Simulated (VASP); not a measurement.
A run of VASP 6.6.1 is set up as follows.

File INCAR:

```
SYSTEM = SnO
PREC = Accurate
ENCUT = 520
EDIFF = 1E-6
ISMEAR = 0
SIGMA = 0.02
LREAL = .False.
LASPH = .True.
NELM = 100
ALGO = Normal
ISIF = 2
LWAVE = .False.
LCHARG = .False.
GGA = PE
NBANDS = 50
```

Contents of KPOINTS:

```
Automatic mesh
0
Gamma
  1 1 1
  0 0 0
```

File POSCAR:

```
SnO
1.0
    2.7369120000     -2.7377960000      0.0000000000
    2.7369120000      2.7377960000      0.0000000000
    0.0000000000      0.0000000000     10.2219600000
Sn O
4 4
Direct
    0.7365470000      0.2634530000      0.8638580000
    0.2634530000      0.7365470000      0.1361420000
    0.7634530000      0.2365470000      0.3638580000
    0.2365470000      0.7634530000      0.6361420000
    0.2619440000      0.2380560000      0.2500000000
    0.7380560000      0.7619440000      0.7500000000
    0.2380560000      0.2619440000      0.7500000000
    0.7619440000      0.7380560000      0.2500000000
```

Potentials or basis: VASP PAW PBE potentials, release 64 (Sn_d, O).

Launch:

```console
$ cat potpaw_PBE.64/Sn_d/POTCAR potpaw_PBE.64/O/POTCAR > POTCAR
$ mpirun -np 1 vasp_gam > vasp.out
```

(1) Predict the largest force.

(2) Estimate the pressure.

## Answers

(1) 2.372 eV/Å.

(2) 9.8 GPa.

Caveat: the k points lie up to 1.62 Å⁻¹ apart, too coarse for converged energies, forces and pressures; forces of over 1 eV/Å act on the atoms, so gaps and moduli don't describe the material at rest.

Run time: the PBE single point behind this (8 atoms in its input) took 24 s of wall time on one MPI rank of Intel Xeon Platinum 8488C (Sapphire Rapids). The host was shared, so the time is rough.
